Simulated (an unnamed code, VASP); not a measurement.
## One calculation of SiGe, two programs

Contents of INCAR:

```
SYSTEM = SiGe
PREC = Accurate
ENCUT = 520
EDIFF = 1E-7
ISMEAR = 0
SIGMA = 0.02
LREAL = .False.
LASPH = .True.
NELM = 80
ALGO = Normal
ISIF = 2
LWAVE = .False.
LCHARG = .False.
GGA = PS
NBANDS = 26
```

KPOINTS

```
regular mesh
0
Gamma
  12 12 6
  0 0 0
```

POSCAR

```
SiGe
1.0
    4.0176148143      0.0000000000      0.0000000000
   -2.0088074071      3.4793564918      0.0000000000
    0.0000000000      0.0000000000      6.6366945583
Si Ge
2 2
Direct
    0.6666666667      0.3333333333      0.8747673200
    0.3333333333      0.6666666667      0.3747673200
    0.6666666667      0.3333333333      0.5002316800
    0.3333333333      0.6666666667      0.0002316800
```

Input for the unnamed code:

```yaml
crystal:
  lattice:
    - [4.0176148143, 0.0, 0.0]
    - [-2.0088074071, 3.4793564918, 0.0]
    - [0.0, 0.0, 6.6366945583]
  atoms:
    - { symbol: Si, position: [0.6666666667, 0.3333333333, 0.87476732] }
    - { symbol: Si, position: [0.3333333333, 0.6666666667, 0.37476732] }
    - { symbol: Ge, position: [0.6666666667, 0.3333333333, 0.50023168] }
    - { symbol: Ge, position: [0.3333333333, 0.6666666667, 0.00023168] }
basis:
  ecutwfc: 420
kpoints:
  mp_grid: { grid: [12, 12, 6] }
  band_path: { path: [VBM, CBM], npoints: 2 }
hamiltonian:
  xc: pbesol
scf:
  occupations: { method: gaussian, width: 0.02 }
output:
  forces: true
  stress: true
  eigenvalues: true
checkpoint:
  read: start.run
  write: ck
  compress: false
  write_wavefunctions: false
  write_every: 100000
```

Alike in both runs: task single point; functional PBEsol; k mesh 12 × 12 × 6; occupations gaussian, width 0.02 eV; no spin polarisation.

|  | VASP | unnamed code |
| --- | --- | --- |
| version | VASP 6.6.1 | unnamed code |
| potentials or method | VASP PAW PBE potentials, release 64 (Si, Ge_d), cutoff 520 eV | scalar-relativistic, plane waves, PAW |
| valence electrons in the cell | 36 | 36 |

```tsv
	VASP	unnamed code	unnamed code less VASP
gap on the k mesh at the Fermi level (eV)	0.17	0.17	-0.004
least direct gap on the mesh (eV)	0.17	0.17	-0.004
pressure (GPa)	-5.9	-5.9	+0.01
traceless stress, the component that is largest in VASP (GPa)	-0.08	-0.08	+0.003
```

VASP's potentials were made for PBE, not for PBEsol.

Time and hardware:

|  | unnamed code | VASP |
| --- | --- | --- |
| wall time | 20 s | not given |
| run on | 1 thread | 1 core |
| processor | Arm Neoverse V2 | Intel Xeon 6975P-C (Granite Rapids) |
| launch command | `dft run input.yaml --threads 1 --pin off --max-ram 2560MiB --backend cpu --events-out ev --progress --plain --runs-dir out` | `mpirun -np 1 vasp_std > vasp.out` |

Each run was timed once on a host shared with other jobs, which can slow it. A time includes anything else that the run computed. The unnamed code was a development build.
